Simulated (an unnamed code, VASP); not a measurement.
CdHg2Te3 in VASP and in the unnamed code

```
Cd Hg Te
1.0
     4.69122    0.00000    0.00000
    -2.34561    4.06271    0.00000
     0.00000    0.00000   23.07999
Cd Hg Te
2 4 6
Direct
  0.33333 0.66667 0.99983
  0.66667 0.33333 0.49983
  0.33333 0.66667 0.33358
  0.33333 0.66667 0.66656
  0.66667 0.33333 0.16656
  0.66667 0.33333 0.83358
  0.33333 0.66667 0.12462
  0.33333 0.66667 0.45881
  0.33333 0.66667 0.79160
  0.66667 0.33333 0.29160
  0.66667 0.33333 0.62462
  0.66667 0.33333 0.95881
```

Alike in both runs: task single point; functional PBE; k mesh 6 × 6 × 1; occupations gaussian, width 0.2 eV; no spin polarisation.

|  | VASP | unnamed code |
| --- | --- | --- |
| version | VASP 6.6.1 | unnamed code |
| potentials or method | VASP PAW PBE potentials, release 64 (Cd, Hg, Te) | scalar-relativistic, plane waves, PAW |
| plane-wave cutoff (eV) | 520 | 420 |
| valence electrons in the cell | 108 | 216 |

The unnamed code gave:

* gap on the k mesh at the Fermi level (eV): none
* pressure (GPa): 0.0
* rms of the force components (eV/Å): 0.005

**Question.** Estimate VASP's values.

**Answer.** gap on the k mesh at the Fermi level (eV): none; pressure (GPa): 0.1; rms of the force components (eV/Å): 0.005.

Atom by atom the forces differ by 0.001 eV/Å (rms over components). A gap of «none» marks a metal or a gap that the smearing closes. The functional is the same, so the differences come from potentials, cutoffs and numerics. VASP's potentials hold 108 valence electrons a cell and the unnamed code's 216, so a difference there can come from the potentials and not from the codes.

Spin-orbit coupling is off throughout.

How long it took:

|  | VASP | unnamed code |
| --- | --- | --- |
| wall time | not given | 11 s |
| run on | 1 core | 4 threads |
| processor | Intel Xeon 6975P-C (Granite Rapids) | Arm Neoverse V2 |
| launch command | `mpirun -np 1 vasp_std > vasp.out` | `dft run input.yaml --threads 4 --pin off --max-ram 8192MiB --backend cpu --events-out ev --progress --plain --runs-dir out` |

Each time is that of a single run on a host shared with other jobs, which can slow it. A run may also have computed things that aren't shown. The unnamed code was a development build. These times show the scale of the cost.
